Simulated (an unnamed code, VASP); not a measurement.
## Two plane-wave programs on Ba3Ta

```
CELL_PARAMETERS angstrom
5.40610 0.00000 0.00000
0.00000 5.40610 0.00000
0.00000 0.00000 5.37665
ATOMIC_POSITIONS crystal
Ba 0.00000 0.50000 0.50000
Ba 0.50000 0.00000 0.50000
Ba 0.50000 0.50000 0.00000
Ta 0.00000 0.00000 0.00000
```

Alike in both runs: functional PBE; k mesh 4 × 4 × 4; occupations gaussian, width 0.1 eV; no spin polarisation.

The unnamed code relaxed the structure, and its values are those at the end. VASP's run is a single point on that final structure, the one shown.

|  | VASP | unnamed code |
| --- | --- | --- |
| version | VASP 6.6.1 | unnamed code |
| potentials or method | VASP PAW PBE potentials, release 64 (Ba_sv, Ta_pv) | scalar-relativistic, plane waves, PAW |
| plane-wave cutoff (eV) | 520 | 420 |
| valence electrons in the cell | 41 | 43 |

The unnamed code gave:

```
gap on the k mesh at the Fermi level (eV) : none
pressure (GPa)                            : 0.0
```

Problem. Estimate VASP's values.

Solution. gap on the k mesh at the Fermi level (eV): none; pressure (GPa): 0.5.

A gap of «none» marks a metal or a gap that the smearing closes. VASP's potentials hold 41 valence electrons a cell and the unnamed code's 43, so a difference there can come from the potentials and not from the codes.

Spin-orbit coupling is off throughout.

Run times:

- unnamed code: 13 s of wall time on 1 thread of an Intel Xeon 6975P-C (Granite Rapids), started by `dft run input.yaml --threads 1 --pin off --max-ram 2560MiB --backend cpu --events-out ev --progress --plain --runs-dir out`.

Each time is that of a single run on a shared host, so it is rough. The unnamed code's time covers its whole relaxation, of 5 steps. The unnamed code was a development build.
